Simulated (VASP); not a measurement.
# La2SnO in VASP: a series of runs

Runs on La2SnO. Level: PBE. Tasks: relaxation of cell and atoms, single point.

Everything below comes from runs of VASP 6.6.1. Logs are shortened: lines on timing, memory, paths and dates and some standing lists are left out, and cuts for length are marked.

## 1. The cell of the first run

Symmetry: P4/mmm, No. 123, tetragonal system. Conventional cell: a = 4.551 Å, b = 4.551 Å, c = 5.004 Å, α = 90.00°, β = 90.00°, γ = 90.00°. La (site symmetry mmm) has 2 O at 2.28 Å within 3.0 Å. Within 3.4 Å of Sn (site symmetry 4/mmm) lie 2 O at 2.50 Å and 8 La at 3.38 Å. O (site symmetry 4/mmm) has 4 La at 2.28 Å and 2 Sn at 2.50 Å within 3.0 Å.

The cell was generated, and may not be a known phase.

## 2. Relaxation of cell and atoms, PBE

File INCAR:

```
ALGO = Normal
EDIFF = 1E-7
EDIFFG = -0.08
ENCUT = 600
GGA = PE
GGA_COMPAT = False
IBRION = 2
ISIF = 3
ISMEAR = 0
LASPH = True
LCHARG = False
LMAXMIX = 6
LREAL = False
LWAVE = False
NELM = 200
NELMIN = 4
NSW = 36
PREC = Accurate
SIGMA = 0.15
```

File KPOINTS:

```
k-points
0
Gamma
  3 3 3
```

File POSCAR:

```
La2SnO
1.0
    4.5507719100      0.0000000000      0.0000000000
    0.0000000000      4.5507719100      0.0000000000
    0.0000000000      0.0000000000      5.0038359000
La Sn O
2 1 1
Direct
    0.0000000000      0.5000000000      0.5000000000
    0.5000000000      0.0000000000      0.5000000000
    0.5000000000      0.5000000000      0.0000000000
    0.5000000000      0.5000000000      0.5000000000
```

Potentials or basis: VASP PAW PBE potentials, release 64 (La, Sn_d, O).

On the command line:

```sh
> cat potpaw_PBE.64/La/POTCAR potpaw_PBE.64/Sn_d/POTCAR potpaw_PBE.64/O/POTCAR > POTCAR
> mpirun -np 1 vasp_std > vasp.out
```

OUTCAR:

```text
EDIFF = 1E-7
   EDIFFG = -0.08
   ENCUT = 600
   GGA = PE
   IBRION = 2
   ISIF = 3
   ISMEAR = 0
   LASPH = True
   LREAL = False
   NELM = 200
   NELMIN = 4
   NSW = 36
   PREC = Accurate

 ion  position               nearest neighbor table
   1  0.000  0.500  0.500-   4 2.28   4 2.28   2 3.22   2 3.22   2 3.22   2 3.22   3 3.38   3 3.38
                             3 3.38   3 3.38
   2  0.500  0.000  0.500-   4 2.28   4 2.28   1 3.22   1 3.22   1 3.22   1 3.22   3 3.38   3 3.38
                             3 3.38   3 3.38
   3  0.500  0.500  0.000-   4 2.50   4 2.50   1 3.38   1 3.38   2 3.38   2 3.38   2 3.38   2 3.38
                             1 3.38   1 3.38
   4  0.500  0.500  0.500-   1 2.28   2 2.28   2 2.28   1 2.28   3 2.50   3 2.50

  LATTYP: Found a simple tetragonal cell.
 ALAT       =     4.5507719100
 C/A-ratio  =     1.0995576133

  Lattice vectors:

 A1 = (   4.5507719100,   0.0000000000,   0.0000000000)
 A2 = (   0.0000000000,   4.5507719100,   0.0000000000)
 A3 = (   0.0000000000,   0.0000000000,   5.0038359000)

Analysis of symmetry for initial positions (statically):
=====================================================================
 Subroutine PRICEL returns:
 Original cell was already a primitive cell.

 Routine SETGRP: Setting up the symmetry group for a
 simple tetragonal supercell.

 Subroutine GETGRP returns: Found 16 space group operations
 (whereof 16 operations were pure point group operations)
 out of a pool of 16 trial point group operations.

The static configuration has the point symmetry D_4h.

Analysis of symmetry for dynamics (positions and initial velocities):
=====================================================================
 Subroutine PRICEL returns:
 Original cell was already a primitive cell.

 Routine SETGRP: Setting up the symmetry group for a
 simple tetragonal supercell.

 Subroutine GETGRP returns: Found 16 space group operations
 (whereof 16 operations were pure point group operations)
 out of a pool of 16 trial point group operations.

The dynamic configuration has the point symmetry D_4h.

 Subroutine INISYM returns: Found 16 space group operations
 (whereof 16 operations are pure point group operations),
 and found     1 'primitive' translations

----------------------------------------------------------------------------------------

                                     Primitive cell

  volume of cell :     103.6271

  direct lattice vectors                    reciprocal lattice vectors
     4.550771910  0.000000000  0.000000000     0.219742940  0.000000000  0.000000000
     0.000000000  4.550771910  0.000000000     0.000000000  0.219742940  0.000000000
     0.000000000  0.000000000  5.003835900     0.000000000  0.000000000  0.199846682

  length of vectors
     4.550771910  4.550771910  5.003835900     0.219742940  0.219742940  0.199846682

  position of ions in fractional coordinates (direct lattice)
     0.000000000  0.500000000  0.500000000
     0.500000000  0.000000000  0.500000000
     0.500000000  0.500000000  0.000000000
     0.500000000  0.500000000  0.500000000

  ion indices of the primitive-cell ions
   primitive index   ion index
                 1           1
                 2           2
                 3           3
                 4           4

----------------------------------------------------------------------------------------

 KPOINTS: k-points

Automatic generation of k-mesh.
 Grid dimensions read from file:
 generate k-points for:    3    3    3

 Generating k-lattice:

  Cartesian coordinates                     Fractional coordinates (reciprocal lattice)
     0.073247647  0.000000000  0.000000000     0.333333333  0.000000000  0.000000000
     0.000000000  0.073247647  0.000000000     0.000000000  0.333333333  0.000000000
     0.000000000  0.000000000  0.066615561     0.000000000  0.000000000  0.333333333

  Length of vectors
     0.073247647  0.073247647  0.066615561

  Shift w.r.t. Gamma in fractional coordinates (k-lattice)
     0.000000000  0.000000000  0.000000000

 Subroutine IBZKPT returns following result:
 ===========================================

 Found      6 irreducible k-points:

 Following reciprocal coordinates:
            Coordinates               Weight
  0.000000  0.000000  0.000000      1.000000
  0.333333  0.000000  0.000000      4.000000
  0.333333  0.333333  0.000000      4.000000
  0.000000  0.000000  0.333333      2.000000
  0.333333  0.000000  0.333333      8.000000
  0.333333  0.333333  0.333333      8.000000
   k-points           NKPTS =      6   k-points in BZ     NKDIM =      6   number of bands    NBANDS=     25
   number of dos      NEDOS =    301   number of ions     NIONS =      4
   total plane-waves  NPLWV =  51840
   dimension x,y,z NGX =    36 NGY =   36 NGZ =   40
   dimension x,y,z NGXF=    72 NGYF=   72 NGZF=   80
   ions per type =               2   1   1
   NGX,Y,Z   is equivalent  to a cutoff of  13.15, 13.15, 13.29 a.u.
   NGXF,Y,Z  is equivalent  to a cutoff of  26.30, 26.30, 26.58 a.u.
 SYSTEM =  unknown system
   PREC   = accura    normal or accurate (medium, high low for compatibility)
   ISTART =      0    job   : 0-new  1-cont  2-samecut
   ICHARG =      2    charge: 1-file 2-atom 10-const
   ISPIN  =      1    spin polarized calculation?
   LNONCOLLINEAR =      F non collinear calculations
   LSORBIT =      F    spin-orbit coupling
   LASPH  =      T    aspherical Exc in radial PAW
   ENCUT  =  600.0 eV  44.10 Ry    6.64 a.u.   9.09  9.09  9.99*2*pi/ulx,y,z
   NELM   =    200;   NELMIN=  4; NELMDL= -5     # of ELM steps
   EDIFF  = 0.1E-06   stopping-criterion for ELM
   LREAL  =      F    real-space projection
   EDIFFG = -.8E-01   stopping-criterion for IOM
   NSW    =     36    number of steps for IOM
   IBRION =      2    ionic relax: 0-MD 1-quasi-New 2-CG
   NFREE  =      1    steps in history (QN), initial steepest desc. (CG)
   ISIF   =      3    stress and relaxation
   ISYM   =      2    0-nonsym 1-usesym 2-fastsym
   POTIM  = 0.5000    time-step for ionic-motion
   TEBEG  =    0.0;   TEEND  =   0.0 temperature during run
   PSTRESS=    0.0 pullay stress
   NELECT =      42.0000    total number of electrons
   NUPDOWN=      -1.0000    fix difference up-down
   EMIN   =  10.00;   EMAX   =-10.00  energy-range for DOS
   EFERMI =   0.00;   METHOD = LEGACY
   ISMEAR =     0;   SIGMA  =   0.15  broadening in eV -4-tet -1-fermi 0-gaus
   EFERMI_NEDOS =   21; number of points for ismear=-14 and -15
   IALGO  =     38    algorithm
   IMIX   =      4    mixing-type and parameters
     AMIX     =   0.40;   BMIX     =  1.00
     AMIX_MAG =   1.60;   BMIX_MAG =  1.00
  volume/ion in A,a.u.               =      25.91       174.83
  Fermi-wavevector in a.u.,A,eV,Ry     =   1.211528  2.289456 19.970639  1.467801
  Thomas-Fermi vector in A             =   2.347041
   LORBIT       =      0    0 simple, 1 ext, 2 COOP (PROOUT), +10 PAW based schemes
   GGA     = PE    functional components
   LHFCALC =     F    Hartree Fock is set to
   AEXX    =    0.0000 exact exchange contribution
   IVDW    =     0    specifies the selected vdW correction
   LEPSILON=     F    determine dielectric tensor
   LRPA    =     F    only Hartree local field effects (RPA)
 conjugate gradient relaxation of ions
 non-spin polarized calculation
 Gauss-broadening in eV      SIGMA  =   0.15
  energy-cutoff  :      600.00
  volume of cell :      103.63
 maximum number of plane-waves:      3472
   NGX = 19   NGY = 19   NGZ = 19

--------------------------------------- Ionic step        1  -------------------------------------------

 number of electron      42.0000012 magnetization

 Free energy of the ion-electron system (eV)
  ---------------------------------------------------
  ext. energy  EPLUGINS =         0.00000000
  ---------------------------------------------------
  free energy    TOTEN  =       -21.71931093 eV

  energy without entropy =      -21.63829226  energy(sigma->0) =      -21.67880159

------------------------ aborting loop because EDIFF is reached ----------------------------------------

  FORCE on cell =-STRESS in cart. coord.  units (eV):
  Direction    XX          YY          ZZ          XY          YZ          ZX
  --------------------------------------------------------------------------------------
  -------------------------------------------------------------------------------------
  Total       14.8417351     14.8417351     -0.3792592      0.0000000      0.0000000      0.0000000
  in kB      229.4679632    229.4679632     -5.8637246      0.0000000      0.0000000      0.0000000
  external PRESSURE =     151.0240673 kB  Pullay stress =       0.0000000 kB

 VOLUME and BASIS-vectors are now :
 -----------------------------------------------------------------------------
  energy-cutoff  :      600.00
  volume of cell :      103.63
      direct lattice vectors                 reciprocal lattice vectors
     4.550771910  0.000000000  0.000000000     0.219742940  0.000000000  0.000000000
     0.000000000  4.550771910  0.000000000     0.000000000  0.219742940  0.000000000
     0.000000000  0.000000000  5.003835900     0.000000000  0.000000000  0.199846682
[... 153 lines left out ...]
 POSITION                                       TOTAL-FORCE (eV/Angst)
 -----------------------------------------------------------------------------------
     -0.00000      2.51934      2.39623         0.000000      0.000000      0.000000
      2.51934      0.00000      2.39623         0.000000      0.000000      0.000000
      2.51934      2.51934     -0.00000        -0.000000      0.000000      0.000000
      2.51934      2.51934      2.39623        -0.000000      0.000000      0.000000
 -----------------------------------------------------------------------------------
    total drift:                                0.000000      0.000000      0.000000

  FREE ENERGIE OF THE ION-ELECTRON SYSTEM (eV)
  ---------------------------------------------------
  free  energy   TOTEN  =       -23.1778688566 eV

  energy  without entropy=      -23.1032208800  energy(sigma->0) =      -23.14054487

--------------------------------------- Ionic step        6  -------------------------------------------

 number of electron      42.0000003 magnetization

 Free energy of the ion-electron system (eV)
  ---------------------------------------------------
  ext. energy  EPLUGINS =         0.00000000
  ---------------------------------------------------
  free energy    TOTEN  =       -23.18776563 eV

  energy without entropy =      -23.11392377  energy(sigma->0) =      -23.15084470

 E-fermi :   6.7279     XC(G=0):  -9.2503

 val. band max:        6.6581456196   @ k =   0.3333   0.0000   0.0000
 cond. band min:       6.7492063411   @ k =   0.3333   0.3333   0.0000
 fundamental gap:      0.0910607214
 Fermi energy:         6.7278940182

 k-point     1 :       0.0000    0.0000    0.0000
  band No.  band energies     occupation
      1     -26.5128      2.00000
      2     -26.2631      2.00000
      3     -14.8574      2.00000
      4     -14.5322      2.00000
      5     -14.5322      2.00000
      6     -14.3547      2.00000
[... 17 lines left out ...]
     24       7.4579      0.00000
     25       7.7661      0.00000
[... 160 lines left out ...]
 POSITION                                       TOTAL-FORCE (eV/Angst)
 -----------------------------------------------------------------------------------
     -0.00000      2.52324      2.36041         0.000000      0.000000      0.000000
      2.52324      0.00000      2.36041         0.000000      0.000000      0.000000
      2.52324      2.52324     -0.00000        -0.000000      0.000000      0.000000
      2.52324      2.52324      2.36041        -0.000000      0.000000      0.000000
 -----------------------------------------------------------------------------------
    total drift:                                0.000000      0.000000      0.000000

  FREE ENERGIE OF THE ION-ELECTRON SYSTEM (eV)
  ---------------------------------------------------
  free  energy   TOTEN  =       -23.1877656329 eV

  energy  without entropy=      -23.1139237690  energy(sigma->0) =      -23.15084470

 reached required accuracy - stopping structural energy minimisation
```

It took 3.4 min on 1 thread of Intel Xeon 8481C, shared host; peak memory 0.24 GiB.

What came out:

- Free energy: -23.1878 eV
- Relaxed volume: 30.06 Å³/atom
- Relaxed cell: a = 5.046 Å, b = 5.046 Å, c = 4.721 Å, α = 90.00°, β = 90.00°, γ = 90.00°
- Space group after relaxing (to 0.1 Å): P4/mmm (No. 123)
- Energy gained by relaxing: 367.1 meV/atom
- Ionic steps: 6
- Pressure after relaxing: 0.2 GPa
- Band gap on the k mesh: zero (bands 21 and 22 overlap by 0.85 eV)

Stress tensor (GPa, compression positive):
```
 0.28  0.00  0.00
 0.00  0.28  0.00
 0.00  0.00 -0.09
```

Step by step:
```
step  energy change (eV)  largest force (eV/Å)  pressure (GPa)  volume (Å³)
   1              0.0000                0.0000           15.10       103.63
   2             -0.9193                0.0000           -6.60       143.39
   3             -1.3591                0.0000           -1.66       126.09
   4             -1.3590                0.0000           -1.46       125.62
   5             -1.4586                0.0000           -0.37       121.67
   6             -1.4685                0.0000            0.16       120.22
```

Final structure:
```
CELL_PARAMETERS angstrom
5.04647 0.00000 0.00000
0.00000 5.04647 0.00000
0.00000 0.00000 4.72081
ATOMIC_POSITIONS crystal
La 0.00000 0.50000 0.50000
La 0.50000 0.00000 0.50000
Sn 0.50000 0.50000 0.00000
O 0.50000 0.50000 0.50000
```

Levels at points of the mesh, in eV from the Fermi level:
```
           k point  band 17  band 18  band 19  band 20  band 21  band 22  band 23  band 24  band 25
(0.00, 0.00, 0.00)    -4.27    -4.27    -1.61    -0.88     0.04     0.04     0.73     0.73     1.04
```

Caveat: the k points lie up to 0.44 Å⁻¹ apart in the final cell, too coarse for converged energies and pressures of a metal; the volume moved by over 15 % at a fixed basis, so the end points are rough; spin-orbit coupling is left out, which moves the levels of the heavy elements.

(Continued in part 2 of 3.)

The gap in the log of VASP goes by the Fermi energy; the results here count the filled bands.